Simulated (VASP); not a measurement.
**Zn15Se16 (a cell with a defect): single point with LDA**

System: Zn15Se16 (a cell with a defect).

```
CELL_PARAMETERS angstrom
5.56753 5.56753 -5.56753
-5.56753 -5.56753 -5.56753
-5.56753 5.56753 5.56753
ATOMIC_POSITIONS crystal
Zn 0.24745 0.48870 0.25000
Zn 0.73870 0.99745 0.25000
Zn 0.75255 0.50255 0.74125
Zn 0.99125 0.50255 0.50255
Zn 0.24745 0.25000 0.48870
Zn 0.50000 0.99745 0.48870
Zn 0.75255 0.74125 0.50255
Zn 0.00000 0.75000 0.25000
Zn 0.50000 0.48870 0.99745
Zn 0.73870 0.25000 0.99745
Zn 0.00000 0.25000 0.75000
Zn 0.26130 0.01130 0.75875
Zn 0.50000 0.75000 0.75000
Zn 0.00875 0.01130 0.01130
Zn 0.26130 0.75875 0.01130
Se 0.25126 0.49997 0.00126
Se 0.50000 0.25000 0.01690
Se 0.74997 0.00126 0.00126
Se 0.73310 0.48310 0.48310
Se 0.99871 0.49874 0.25000
Se 0.26690 0.25000 0.25000
Se 0.50000 0.01690 0.25000
Se 0.74874 0.74871 0.25000
Se 0.00129 0.75129 0.00003
Se 0.50000 0.49874 0.74871
Se 0.74874 0.25000 0.74871
Se 0.99871 0.25000 0.49874
Se 0.25126 0.00126 0.49997
Se 0.50000 0.74871 0.49874
Se 0.00129 0.00003 0.75129
Se 0.25003 0.75129 0.75129
```

This cell differs from its parent crystal: atoms taken out, then relaxed in part.

```yaml
Program: VASP 6.6.1
Task: single point
Functional: LDA
Potentials_or_basis: VASP PAW LDA potentials, release 64 (Zn, Se)
Cutoff: 520 eV
k_mesh: 2 × 2 × 2, shifted
Occupations: gaussian, width 0.02 eV
Spin: no spin polarisation
Dipole_correction: no
Charge: -2
Further_INCAR_settings: LREAL = Auto; ALGO = Normal; EDIFF = 1e-06; NBANDS = 159; NELECT = 278.0
```

```json
{"Largest force": "0.056 eV/Å"}
```

Forces on the atoms (eV/Å):
```
Zn  -0.011 -0.011  0.002
Zn   0.011  0.011  0.002
Zn  -0.011  0.011 -0.002
Zn  -0.002  0.011 -0.011
Zn  -0.011 -0.002  0.011
Zn   0.002  0.011  0.011
Zn  -0.011  0.002 -0.011
Zn   0.000  0.000  0.000
Zn   0.002 -0.011 -0.011
Zn   0.011 -0.002 -0.011
Zn   0.000  0.000  0.000
Zn   0.011 -0.011 -0.002
Zn   0.000  0.000  0.000
Zn  -0.002 -0.011  0.011
Zn   0.011  0.002  0.011
Se  -0.010 -0.008 -0.010
Se  -0.032  0.032  0.032
Se   0.008  0.010 -0.010
Se   0.032 -0.032  0.032
Se   0.010  0.010 -0.008
Se   0.032  0.032 -0.032
Se  -0.032 -0.032 -0.032
Se  -0.010 -0.010 -0.008
Se   0.010 -0.010  0.008
Se  -0.008  0.010  0.010
Se  -0.010  0.008  0.010
Se   0.010  0.008 -0.010
Se  -0.010  0.010  0.008
Se  -0.008 -0.010 -0.010
Se   0.010 -0.008  0.010
Se   0.008 -0.010  0.010
```

Levels at points of the mesh, in eV from the Fermi level:
```csv
k point,band 136,band 137,band 138,band 139,band 140,band 141,band 142,band 143
"(0.25, 0.25, 0.25)",-0.47,-0.11,-0.11,-0.11,2.76,2.76,2.76,3.03
```

It took 11 min on 1 thread of Intel(R) Xeon(R) Processor (Emerald Rapids), on a shared host, peak memory 0.63 GiB.

Caveat: the cell carries a net charge on a neutralising background, which shifts energy and pressure; the cell differs from its parent crystal (atoms taken out, then relaxed in part); the cell is charged against a uniform background, so pressure and absolute levels hang on convention.
